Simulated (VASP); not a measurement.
# Sb (P6_3/mmc) in VASP: electric field gradients with PBE

Aim: the electric field gradients of Sb with PBE.

Everything below comes from runs of VASP 6.6.1. Logs are shortened: lines on timing, memory, paths and dates and some standing lists are left out, and cuts for length are marked.

### 1 The cell of the first run

The structure is hexagonal, space group P6_3/mmc (No. 194). Conventional cell: a = 3.457 Å, b = 3.457 Å, c = 5.304 Å, α = 90.00°, β = 90.00°, γ = 120.00°. Sb (site symmetry -6m2) has 12 Sb at 3.32 to 3.46 Å within 4.4 Å.

This isn't the form of Sb at room conditions, which is rhombohedral.

### 2 Electric field gradients, PBE

File INCAR:

```
  PREC = Accurate
  ENCUT = 400
  EDIFF = 1E-8
  ISMEAR = -1
  SIGMA = 0.05
  LREAL = False
  LASPH = True
  NELM = 120
  ALGO = Normal
  ISIF = 2
  LWAVE = False
  LCHARG = False
  GGA = PE
  LEFG = True
  NBANDS = 12
  GGA_COMPAT = False
```

File KPOINTS:

```
regular mesh
0
Gamma
  13 13 7
```

File POSCAR:

```
Sb
1.0
    3.4565403489      0.0000000000      0.0000000000
   -1.7282701744      2.9934517514      0.0000000000
    0.0000000000      0.0000000000      5.3039431542
Sb
2
Direct
    0.3333333333      0.6666666667      0.2500000000
    0.6666666667      0.3333333333      0.7500000000
```

Potentials or basis: VASP PAW PBE potentials, release 64 (Sb).

Run with:

```console
$ cat potpaw_PBE.64/Sb/POTCAR > POTCAR
$ mpirun -np 1 vasp_std > vasp.out
```

OUTCAR:

```text
PREC = Accurate
   ENCUT = 400
   EDIFF = 1E-8
   ISMEAR = -1
   LREAL = False
   LASPH = True
   NELM = 120
   ISIF = 2
   GGA = PE

 ion  position               nearest neighbor table
   1  0.333  0.667  0.250-   2 3.32   2 3.32   2 3.32   2 3.32   2 3.32   2 3.32
   2  0.667  0.333  0.750-   1 3.32   1 3.32   1 3.32   1 3.32   1 3.32   1 3.32

  LATTYP: Found a hexagonal cell.
 ALAT       =     3.4565403489
 C/A-ratio  =     1.5344658586

  Lattice vectors:

 A1 = (   3.4565403489,   0.0000000000,   0.0000000000)
 A2 = (  -1.7282701744,   2.9934517514,   0.0000000000)
 A3 = (   0.0000000000,   0.0000000000,   5.3039431542)

Analysis of symmetry for initial positions (statically):
=====================================================================
 Subroutine PRICEL returns:
 Original cell was already a primitive cell.

 Routine SETGRP: Setting up the symmetry group for a
 hexagonal supercell.

 Subroutine GETGRP returns: Found 24 space group operations
 (whereof 12 operations were pure point group operations)
 out of a pool of 24 trial point group operations.

The static configuration has the point symmetry D_3d.
 The point group associated with its full space group is D_6h.

Analysis of symmetry for dynamics (positions and initial velocities):
=====================================================================
 Subroutine PRICEL returns:
 Original cell was already a primitive cell.

 Routine SETGRP: Setting up the symmetry group for a
 hexagonal supercell.

 Subroutine GETGRP returns: Found 24 space group operations
 (whereof 12 operations were pure point group operations)
 out of a pool of 24 trial point group operations.

The dynamic configuration has the point symmetry D_3d.
 The point group associated with its full space group is D_6h.

 Subroutine INISYM returns: Found 24 space group operations
 (whereof 12 operations are pure point group operations),
 and found     1 'primitive' translations

----------------------------------------------------------------------------------------

                                     Primitive cell

  volume of cell :      54.8798

  direct lattice vectors                    reciprocal lattice vectors
     3.456540349  0.000000000  0.000000000     0.289306618  0.167031254  0.000000000
    -1.728270174  2.993451751  0.000000000     0.000000000  0.334062508  0.000000000
     0.000000000  0.000000000  5.303943154     0.000000000  0.000000000  0.188538974

  length of vectors
     3.456540349  3.456540349  5.303943154     0.334062508  0.334062508  0.188538974

  position of ions in fractional coordinates (direct lattice)
     0.333333333  0.666666667  0.250000000
     0.666666667  0.333333333  0.750000000

  ion indices of the primitive-cell ions
   primitive index   ion index
                 1           1
                 2           2

----------------------------------------------------------------------------------------

 KPOINTS: regular mesh

Automatic generation of k-mesh.
 Grid dimensions read from file:
 generate k-points for:   13   13    7

 Generating k-lattice:

  Cartesian coordinates                     Fractional coordinates (reciprocal lattice)
     0.022254355  0.012848558  0.000000000     0.076923077  0.000000000  0.000000000
     0.000000000  0.025697116  0.000000000     0.000000000  0.076923077  0.000000000
     0.000000000  0.000000000  0.026934139     0.000000000  0.000000000  0.142857143

  Length of vectors
     0.025697116  0.025697116  0.026934139

  Shift w.r.t. Gamma in fractional coordinates (k-lattice)
     0.000000000  0.000000000  0.000000000

 Subroutine IBZKPT returns following result:
 ===========================================

 Found     84 irreducible k-points:

 Following reciprocal coordinates:
            Coordinates               Weight
  0.000000  0.000000  0.000000      1.000000
  0.076923  0.000000  0.000000      6.000000
  0.153846  0.000000  0.000000      6.000000
  0.230769  0.000000  0.000000      6.000000
  0.307692  0.000000  0.000000      6.000000
  0.384615  0.000000  0.000000      6.000000
[... 16 lines left out ...]
  0.076923  0.000000  0.142857     12.000000
  0.153846  0.000000  0.142857     12.000000
 [... further k-points ...]
   k-points           NKPTS =     84   k-points in BZ     NKDIM =     84   number of bands    NBANDS=     12
   number of dos      NEDOS =    301   number of ions     NIONS =      2
   total plane-waves  NPLWV =  20736
   dimension x,y,z NGX =    24 NGY =   24 NGZ =   36
   dimension x,y,z NGXF=    48 NGYF=   48 NGZF=   72
   ions per type =               2
   NGX,Y,Z   is equivalent  to a cutoff of  11.54, 11.54, 11.28 a.u.
   NGXF,Y,Z  is equivalent  to a cutoff of  23.09, 23.09, 22.57 a.u.
 SYSTEM =  unknown system
   PREC   = accura    normal or accurate (medium, high low for compatibility)
   ISTART =      0    job   : 0-new  1-cont  2-samecut
   ICHARG =      2    charge: 1-file 2-atom 10-const
   ISPIN  =      1    spin polarized calculation?
   LNONCOLLINEAR =      F non collinear calculations
   LSORBIT =      F    spin-orbit coupling
   LASPH  =      T    aspherical Exc in radial PAW
   ENCUT  =  400.0 eV  29.40 Ry    5.42 a.u.   5.64  5.64  8.65*2*pi/ulx,y,z
   NELM   =    120;   NELMIN=  2; NELMDL= -5     # of ELM steps
   EDIFF  = 0.1E-07   stopping-criterion for ELM
   LREAL  =      F    real-space projection
   EDIFFG = 0.1E-06   stopping-criterion for IOM
   NSW    =      0    number of steps for IOM
   IBRION =     -1    ionic relax: 0-MD 1-quasi-New 2-CG
   NFREE  =      0    steps in history (QN), initial steepest desc. (CG)
   ISIF   =      2    stress and relaxation
   ISYM   =      2    0-nonsym 1-usesym 2-fastsym
   POTIM  = 0.5000    time-step for ionic-motion
   TEBEG  =    0.0;   TEEND  =   0.0 temperature during run
   PSTRESS=    0.0 pullay stress
   NELECT =      10.0000    total number of electrons
   NUPDOWN=      -1.0000    fix difference up-down
   EMIN   =  10.00;   EMAX   =-10.00  energy-range for DOS
   EFERMI =   0.00;   METHOD = LEGACY
   ISMEAR =    -1;   SIGMA  =   0.05  broadening in eV -4-tet -1-fermi 0-gaus
   EFERMI_NEDOS =   21; number of points for ismear=-14 and -15
   IALGO  =     38    algorithm
   IMIX   =      4    mixing-type and parameters
     AMIX     =   0.40;   BMIX     =  1.00
     AMIX_MAG =   1.60;   BMIX_MAG =  1.00
  volume/ion in A,a.u.               =      27.44       185.17
  Fermi-wavevector in a.u.,A,eV,Ry     =   0.928120  1.753892 11.720138  0.861406
  Thomas-Fermi vector in A             =   2.054262
   LORBIT       =      0    0 simple, 1 ext, 2 COOP (PROOUT), +10 PAW based schemes
   GGA     = PE    functional components
   LHFCALC =     F    Hartree Fock is set to
   AEXX    =    0.0000 exact exchange contribution
   IVDW    =     0    specifies the selected vdW correction
   LEPSILON=     F    determine dielectric tensor
   LRPA    =     F    only Hartree local field effects (RPA)
 non-spin polarized calculation
  energy-cutoff  :      400.00
  volume of cell :       54.88
 maximum number of plane-waves:      1011
 NGX is ok and might be reduce to    24

 number of electron      10.0000003 magnetization

 Free energy of the ion-electron system (eV)
  ---------------------------------------------------
  ext. energy  EPLUGINS =         0.00000000
  ---------------------------------------------------
  free energy    TOTEN  =        -7.73028549 eV

  energy without entropy =       -7.71891578  energy(sigma->0) =       -7.72460063

 E-fermi :   8.2844     XC(G=0): -10.1469

 val. band max:        8.2449976087   @ k =   0.3077   0.0769   0.1429
 cond. band min:       8.3065494237   @ k =   0.2308   0.1538   0.4286
 fundamental gap:      0.0615518150
 Fermi energy:         8.2843886445

 k-point     1 :       0.0000    0.0000    0.0000
  band No.  band energies     occupation
      1      -4.5118      2.00000
      2      -0.2707      2.00000
      3       2.7001      2.00000
      4      11.0926      0.00000
      5      11.0926      0.00000
      6      12.9101      0.00000
      7      12.9101      0.00000
      8      14.3069      0.00000
      9      15.1111      0.00000
     10      16.8481      0.00000
     11      17.8569      0.00000
     12      17.8569      0.00000
[... 331 lines left out ...]
 k-point    24 :       0.1538    0.0000    0.1429
  band No.  band energies     occupation
      1      -4.0160      2.00000
      2      -0.5186      2.00000
      3       3.8561      2.00000
      4       8.4905      0.03191
      5      10.1543      0.00000
      6      10.9381      0.00000
      7      12.8146      0.00000
      8      12.9194      0.00000
      9      14.9962      0.00000
     10      17.1860      0.00000
     11      17.4661      0.00000
     12      17.9116      0.00000

 [... further k-points ...]
[... 5 lines left out ...]
  --------------------------------------------------------------------------------------
  -------------------------------------------------------------------------------------
  Total       -0.0528123     -0.0528123     -0.0640033     -0.0000000     -0.0000000      0.0000000
  in kB       -1.5418175     -1.5418175     -1.8685294     -0.0000000     -0.0000000      0.0000000
  external PRESSURE =      -1.6507214 kB  Pullay stress =       0.0000000 kB

 VOLUME and BASIS-vectors are now :
 -----------------------------------------------------------------------------
  energy-cutoff  :      400.00
  volume of cell :       54.88
      direct lattice vectors                 reciprocal lattice vectors
     3.456540349  0.000000000  0.000000000     0.289306618  0.167031254  0.000000000
    -1.728270174  2.993451751  0.000000000     0.000000000  0.334062508  0.000000000
     0.000000000  0.000000000  5.303943154     0.000000000  0.000000000  0.188538974

 POSITION                                       TOTAL-FORCE (eV/Angst)
 -----------------------------------------------------------------------------------
     -0.00000      1.99563      1.32599        -0.000000     -0.000000      0.000000
      1.72827      0.99782      3.97796         0.000000      0.000000      0.000000
 -----------------------------------------------------------------------------------
    total drift:                               -0.000000      0.000000      0.000000

  FREE ENERGIE OF THE ION-ELECTRON SYSTEM (eV)
  ---------------------------------------------------
  free  energy   TOTEN  =        -7.7302854864 eV

  energy  without entropy=       -7.7189157817  energy(sigma->0) =       -7.72460063

 Electric field gradients (V/A^2)
---------------------------------------------------------------------
 ion       V_xx      V_yy      V_zz      V_xy      V_xz      V_yz
---------------------------------------------------------------------
   1      -8.379    -8.378    16.757     0.000     0.000    -0.000
   2      -8.379    -8.378    16.757     0.000    -0.000     0.000
---------------------------------------------------------------------

 Electric field gradients after diagonalization (V/A^2)
 (convention: |V_zz| > |V_xx| > |V_yy|)
----------------------------------------------------------------------
 ion       V_xx      V_yy      V_zz     asymmetry (V_yy - V_xx)/ V_zz
----------------------------------------------------------------------
   1      -8.379    -8.378    16.757       0.000
   2      -8.379    -8.378    16.757       0.000
----------------------------------------------------------------------

           NMR quadrupolar parameters

 Cq : quadrupolar parameter    Cq=e*Q*V_zz/h
 eta: asymmetry parameters     (V_yy - V_xx)/ V_zz
 Q  : nuclear electric quadrupole moment in mb (millibarn)
----------------------------------------------------------------------
 ion       Cq(MHz)       eta       Q (mb)
----------------------------------------------------------------------
   1       0.041       0.000       1.000
   2       0.041       0.000       1.000
----------------------------------------------------------------------
```

Wall time 18 s (1 thread of Intel Xeon (Emerald Rapids), shared host); peak memory 0.17 GiB.

Results:

```yaml
Free_energy: -7.7303 eV
Pressure: -0.2 GPa
Band_gap_on_the_k_mesh: zero (bands 5 and 6 overlap by 6.05 eV)
Largest_electric_field_gradient_by_atom: Sb +16.8 V/Å²
```

Levels at points of the mesh, in eV from the Fermi level:
```csv
k point,band 2,band 3,band 4,band 5,band 6,band 7,band 8,band 9
"(0.00, 0.00, 0.00)",-8.56,-5.58,2.81,2.81,4.63,4.63,6.02,6.83
```

Electric field gradients, principal values (V/Å²):
```tsv
atom	least	middle	greatest (by size)
1 Sb	-8.378	-8.379	16.757
2 Sb	-8.378	-8.379	16.757
```

Caveat: without QUAD_EFG the Cq values of the log hold for a quadrupole moment of 1 mb, not for the nuclei; spin-orbit coupling is left out, which moves the levels of the heavy elements.

The gap in the log of VASP goes by the Fermi energy; the results here count the filled bands.